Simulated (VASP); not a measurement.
# Lu3AlN4 (P4/mmm) in VASP: a series of runs, part 2 of 2

VASP 6.6.1. Earlier steps stand in the parts before.

## 4. Relaxation of cell and atoms, PBE

This run uses another cell than the first one, of 12.89 Å³/atom.

File INCAR:

```
ALGO = Normal ; EDIFF = 1E-7
EDIFFG = -0.08 ; ENCUT = 600
GGA = PE ; GGA_COMPAT = False
IBRION = 2 ; ISIF = 3
ISMEAR = 0 ; LASPH = True
LCHARG = False ; LREAL = False
LWAVE = False ; NELM = 120
NELMIN = 4 ; NSW = 36
PREC = Accurate ; SIGMA = 0.15
```

File KPOINTS:

```
k-points
0
Gamma
  4 4 2
```

File POSCAR:

```
Lu3AlN4
1.0
    3.3237630000      0.0000000000      0.0000000000
    0.0000000000      3.3237630000      0.0000000000
    0.0000000000      0.0000000000      9.3331867300
Lu Al N
3 1 4
Direct
    0.5000000000      0.5000000000      0.7475339800
    0.0000000000      0.0000000000      0.5000000000
    0.5000000000      0.5000000000      0.2524660200
    0.0000000000      0.0000000000      0.0000000000
    0.0000000000      0.0000000000      0.2516997800
    0.5000000000      0.5000000000      0.0000000000
    0.0000000000      0.0000000000      0.7483002200
    0.5000000000      0.5000000000      0.5000000000
```

Potentials or basis: VASP PAW PBE potentials, release 64 (Lu, Al, N).

Run with:

```console
$ cat potpaw_PBE.64/Lu/POTCAR potpaw_PBE.64/Al/POTCAR potpaw_PBE.64/N/POTCAR > POTCAR
$ mpirun -np 1 vasp_std > vasp.out
```

OUTCAR:

```text
EDIFF = 1E-7
   EDIFFG = -0.08
   ENCUT = 600
   GGA = PE
   IBRION = 2
   ISIF = 3
   ISMEAR = 0
   LASPH = True
   LREAL = False
   NELM = 120
   NELMIN = 4
   NSW = 36
   PREC = Accurate

 ion  position               nearest neighbor table
   1  0.500  0.500  0.748-   8 2.31   7 2.35   7 2.35   7 2.35   7 2.35   6 2.36   2 3.30   2 3.30
                             2 3.30   2 3.30   4 3.33   4 3.33   4 3.33   4 3.33
   2  0.000  0.000  0.500-   5 2.32   7 2.32   8 2.35   8 2.35   8 2.35   8 2.35   3 3.30   3 3.30
                             1 3.30   3 3.30   1 3.30   1 3.30   3 3.30   1 3.30
   3  0.500  0.500  0.252-   8 2.31   5 2.35   5 2.35   5 2.35   5 2.35   6 2.36   2 3.30   2 3.30
                             2 3.30   2 3.30   4 3.33   4 3.33   4 3.33   4 3.33
   4  0.000  0.000  0.000-   5 2.35   7 2.35   6 2.35   6 2.35   6 2.35   6 2.35   3 3.33   3 3.33
                             1 3.33   3 3.33   1 3.33   1 3.33   3 3.33   1 3.33
   5  0.000  0.000  0.252-   2 2.32   4 2.35   3 2.35   3 2.35   3 2.35   3 2.35
   6  0.500  0.500  0.000-   4 2.35   4 2.35   4 2.35   4 2.35   1 2.36   3 2.36
   7  0.000  0.000  0.748-   2 2.32   4 2.35   1 2.35   1 2.35   1 2.35   1 2.35
   8  0.500  0.500  0.500-   1 2.31   3 2.31   2 2.35   2 2.35   2 2.35   2 2.35
[... 196 lines left out ...]
  external PRESSURE =     -30.3600314 kB  Pullay stress =       0.0000000 kB
[... 281 lines left out ...]
--------------------------------------- Ionic step        8  -------------------------------------------

 number of electron      98.0000001 magnetization

 Free energy of the ion-electron system (eV)
  ---------------------------------------------------
  ext. energy  EPLUGINS =         0.00000000
  ---------------------------------------------------
  free energy    TOTEN  =       -62.15523301 eV

  energy without entropy =      -62.14451081  energy(sigma->0) =      -62.14987191

 E-fermi :   4.6106     XC(G=0): -12.2659

 val. band max:        4.5436845712   @ k =   0.0000   0.0000   0.0000
 cond. band min:       4.6175872891   @ k =   0.0000   0.0000   0.0000
 fundamental gap:      0.0739027179
 Fermi energy:         4.6105934187

 k-point     1 :       0.0000    0.0000    0.0000
  band No.  band energies     occupation
      1     -50.2834      2.00000
      2     -49.8401      2.00000
      3     -49.8392      2.00000
      4     -21.2828      2.00000
      5     -20.8597      2.00000
      6     -20.8597      2.00000
[... 756 lines left out ...]
  FREE ENERGIE OF THE ION-ELECTRON SYSTEM (eV)
  ---------------------------------------------------
  free  energy   TOTEN  =       -62.1552330120 eV

  energy  without entropy=      -62.1445108130  energy(sigma->0) =      -62.14987191

 reached required accuracy - stopping structural energy minimisation
```

OSZICAR:

```text
N       E                     dE             d eps       ncg     rms          rms(c)
DAV:   1     0.105205782549E+04    0.10521E+04   -0.37186E+04  2162   0.586E+03
DAV:   2     0.142289464802E+03   -0.90977E+03   -0.86040E+03  1808   0.102E+03
DAV:   3    -0.430716503502E+02   -0.18536E+03   -0.17599E+03  1522   0.257E+02
[... 110 lines left out ...]
DAV:  10    -0.621552324477E+02   -0.75384E-06   -0.72194E-06  2468   0.289E-02    0.450E-03
DAV:  11    -0.621552329541E+02   -0.50635E-06   -0.15704E-06  2022   0.148E-02    0.121E-03
DAV:  12    -0.621552331193E+02   -0.16517E-06   -0.29384E-07  1298   0.628E-03    0.936E-04
DAV:  13    -0.621552329591E+02    0.16010E-06   -0.59656E-08   876   0.313E-03    0.525E-04
DAV:  14    -0.621552330120E+02   -0.52882E-07   -0.24217E-08   792   0.258E-03
   8 F= -.62155233E+02 E0= -.62149872E+02  d E =-.207559E-02
```

CONTCAR:

```text
Lu3AlN4
   1.00000000000000
     3.3169789770364861   -0.0000000000000000    0.0000000000000000
    -0.0000000000000000    3.3169789770364861   -0.0000000000000000
     0.0000000000000000   -0.0000000000000000    9.1539860758823952
  Lu              Al              N
     3     1     4
Direct
     0.5000000000000000    0.5000000000000000    0.7628674401928111
     1.0000000000000000    1.0000000000000000    0.5000000000000000
     0.5000000000000000    0.5000000000000000    0.2371325598071889
     1.0000000000000000    1.0000000000000000    0.0000000000000000
     1.0000000000000000    1.0000000000000000    0.2299702552195960
     0.5000000000000000    0.5000000000000000    0.0000000000000000
     0.0000000000000000    1.0000000000000000    0.7700297447804040
     0.5000000000000000    0.5000000000000000    0.5000000000000000

  0.00000000E+00  0.00000000E+00  0.00000000E+00
  0.00000000E+00  0.00000000E+00  0.00000000E+00
  0.00000000E+00  0.00000000E+00  0.00000000E+00
  0.00000000E+00  0.00000000E+00  0.00000000E+00
  0.00000000E+00  0.00000000E+00  0.00000000E+00
  0.00000000E+00  0.00000000E+00  0.00000000E+00
  0.00000000E+00  0.00000000E+00  0.00000000E+00
  0.00000000E+00  0.00000000E+00  0.00000000E+00
```

Wall time 18 min (1 thread of Oxide Virtual Turin-like, shared host); peak memory 0.25 GiB.

What came out:

| Property | Result |
| --- | --- |
| Free energy | -62.1552 eV |
| Relaxed volume | 12.59 Å³/atom |
| Relaxed cell | a = 3.317 Å, b = 3.317 Å, c = 9.154 Å, α = 90.00°, β = 90.00°, γ = 90.00° |
| Space group after relaxing (to 0.1 Å) | P4/mmm (No. 123) |
| Energy gained by relaxing | 53.8 meV/atom |
| Ionic steps | 8 |
| Pressure after relaxing | 0.5 GPa |
| Largest force after relaxing | 0.011 eV/Å |
| Band gap on the k mesh | 0.07 eV |

Forces in eV/Å, atoms in the order of the input:
```
Lu   0.000  0.000 -0.003
Lu   0.000  0.000  0.000
Lu   0.000  0.000  0.003
Al   0.000  0.000  0.000
N    0.000  0.000  0.011
N    0.000  0.000  0.000
N    0.000  0.000 -0.011
N    0.000  0.000  0.000
```

Stress tensor (GPa, compression positive):
```
0.54 0.00 0.00
0.00 0.54 0.00
0.00 0.00 0.34
```

The path:
```
step  energy change (eV)  largest force (eV/Å)  pressure (GPa)  volume (Å³)
   1              0.0000                1.4012           -3.04       103.11
   2             -0.2121                1.0469            2.62        99.51
   3             -0.2251                1.1014            4.72        98.39
   4             -0.3606                0.7610            1.87        99.93
   5             -0.3972                0.7328           -0.10       101.32
   6             -0.4285                0.0285           -0.75       101.43
   7             -0.4285                0.0232           -0.76       101.43
   8             -0.4305                0.0109            0.48       100.72
```

Final structure:
```
Lu Al N
1.0
     3.31698    0.00000    0.00000
     0.00000    3.31698    0.00000
     0.00000    0.00000    9.15399
Lu Al N
3 1 4
Direct
  0.50000 0.50000 0.76287
  0.00000 0.00000 0.50000
  0.50000 0.50000 0.23713
  0.00000 0.00000 0.00000
  0.00000 0.00000 0.22997
  0.50000 0.50000 0.00000
  0.00000 0.00000 0.77003
  0.50000 0.50000 0.50000
```

Levels at points of the mesh, in eV from the valence-band top:
| k point | band 47 | band 48 | band 49 | band 50 | band 51 | band 52 |
| --- | --- | --- | --- | --- | --- | --- |
| (0.00, 0.00, 0.00) | -0.03 | 0.00 | 0.00 | 0.07 | 1.22 | 1.84 |
| (0.50, 0.00, 0.00) | -1.93 | -1.31 | -1.31 | 4.05 | 4.72 | 5.01 |
| (0.50, 0.50, 0.00) | -0.73 | -0.73 | -0.38 | 0.38 | 0.38 | 2.82 |
| (0.00, 0.00, 0.50) | -0.32 | -0.31 | -0.31 | 0.15 | 0.97 | 2.32 |
| (0.50, 0.00, 0.50) | -1.82 | -1.49 | -1.35 | 3.87 | 4.39 | 5.40 |
| (0.50, 0.50, 0.50) | -1.61 | -1.47 | -1.47 | 1.53 | 1.53 | 2.96 |

Caveat: the k points lie up to 0.47 Å⁻¹ apart in the final cell; semilocal functionals underestimate gaps, and a narrow one can read as zero; spin-orbit coupling is left out, which moves the levels of the heavy elements.

## 5. The runs side by side

| task | cell | k mesh | smearing | gap on the mesh (eV) | pressure (GPa) | largest force (eV/Å) |
| --- | --- | --- | --- | --- | --- | --- |
| single point | a = 3.330, b = 3.330, c = 9.111 Å, 8 atoms, atomic positions A | 3 × 3 × 2 | gaussian 0.15 eV | 0.06 | 0.6 | 0.05 |
| single point | a = 3.310, b = 3.310, c = 9.167 Å, 8 atoms, atomic positions B | 6 × 6 × 4 | gaussian 0.2 eV | 0.09 | 0.9 | 0.07 |
| relaxation of cell and atoms | relaxed from a = 3.324, b = 3.324, c = 9.333 Å, 8 atoms, atomic positions C | 4 × 4 × 2 | gaussian 0.15 eV | 0.07 | 0.5 | 0.01 |

Alike in all rows: level PBE; potentials or basis VASP PAW PBE potentials, release 64 (Lu, Al, N); no spin polarisation; cutoff (eV) 600.

Caveats: some runs use coarse meshes; semilocal functionals underestimate gaps, and a narrow one can read as zero; spin-orbit coupling is left out, which moves the levels of the heavy elements; the smearing spreads over this small gap (at least some runs).

Total energies depend on the potentials used, so only differences within one code and one set of settings carry meaning.
